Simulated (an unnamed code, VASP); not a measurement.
**One calculation of InPd, two programs**

```xyz
2
Lattice="3.1896 0.0000 0.0000 0.0000 3.1896 0.0000 0.0000 0.0000 3.5366" Properties=species:S:1:pos:R:3 pbc="T T T"
In   -0.0515    0.0000    0.0000
Pd    1.6504    1.5948    1.7683
```

Change from the starting cell: mode 4 frozen in at -0.058 Å, strain +e along z and -e/2 along x and y +0.0700.

Alike in both runs: task single point; functional PBE; k mesh 14 × 14 × 14; occupations gaussian, width 0.15 eV; no spin polarisation.

```csv
,VASP,unnamed code
version,VASP 6.6.1,unnamed code
potentials or method,"VASP PAW PBE potentials, release 64 (In_d, Pd)","scalar-relativistic, plane waves, PAW"
plane-wave cutoff (eV),520,420
valence electrons in the cell,23,31
```

The unnamed code gave:

| Quantity | Value |
| --- | --- |
| gap on the k mesh at the Fermi level (eV) | none |
| pressure (GPa) | 0.9 |
| traceless stress, the component that is largest in VASP (GPa) | -1.47 |
| rms of the force components (eV/Å) | 0.196 |

Which values does VASP return?

gap on the k mesh at the Fermi level (eV): none; pressure (GPa): 1.0; traceless stress, the component that is largest in VASP (GPa): -1.47; rms of the force components (eV/Å): 0.199.

Atom by atom the forces differ by 0.003 eV/Å (rms over components). A gap of «none» marks a metal or a gap that the smearing closes. The functional is the same, so the differences come from potentials, cutoffs and numerics. VASP's potentials hold 23 valence electrons a cell and the unnamed code's 31, so a difference there can come from the potentials and not from the codes.

How long it took:

|  | VASP | unnamed code |
| --- | --- | --- |
| wall time | not given | 22 s |
| run on | 1 core | 1 thread |
| processor | Intel Xeon Platinum 8259CL (Skylake/Cascade Lake) | Intel Xeon 6975P-C (Granite Rapids) |
| launch command | `mpirun -np 1 vasp_std > vasp.out` | `dft run input.yaml --threads 1 --pin off --max-ram 2048MiB --backend cpu --events-out ev --progress --plain --runs-dir out` |

Each run was timed once on a shared host, so it is rough. A time includes anything else that the run computed. The unnamed code was a development build. These times show the scale of the cost.
